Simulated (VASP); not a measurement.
## Ti: single point with LDA

Ti:

```
Ti
1.0
     2.61941    0.00000    0.00000
    -0.87314    2.46961    0.00000
    -0.87314   -1.23480    2.13874
Ti
1
Direct
  0.00000 0.00000 0.00000
```

This isn't the form of Ti at room conditions, which is hcp.

* Program: VASP 6.6.1
* Task: single point
* Functional: LDA
* Potentials or basis: VASP PAW LDA potentials, release 64 (Ti_sv)
* Cutoff: 500 eV
* k mesh: 10 × 10 × 10
* Occupations: fermi-dirac, width 0.1 eV
* Spin: no spin polarisation

* Pressure: 19.6 GPa
* Band gap on the k mesh: zero (bands 6 and 7 overlap by 1.76 eV)

Levels at points of the mesh, in eV from the Fermi level:
| k point | band 2 | band 3 | band 4 | band 5 | band 6 | band 7 | band 8 | band 9 | band 10 | band 11 |
| --- | --- | --- | --- | --- | --- | --- | --- | --- | --- | --- |
| (0.00, 0.00, 0.00) | -31.31 | -31.31 | -31.31 | -6.25 | 1.11 | 1.11 | 1.11 | 3.44 | 3.44 | 19.12 |
| (0.50, 0.00, 0.00) | -32.71 | -31.73 | -31.33 | -3.09 | -0.76 | 2.17 | 3.49 | 3.95 | 5.62 | 11.61 |
| (0.50, 0.50, 0.50) | -32.24 | -32.24 | -32.24 | -3.03 | -3.03 | 5.12 | 5.12 | 5.12 | 10.50 | 10.50 |

It took 7.4 s on 1 thread of AMD EPYC 7R43 64-Core Processor (Zen 3), on a shared host, peak memory 0.08 GiB.

Caveat: the cell stands under pressure.
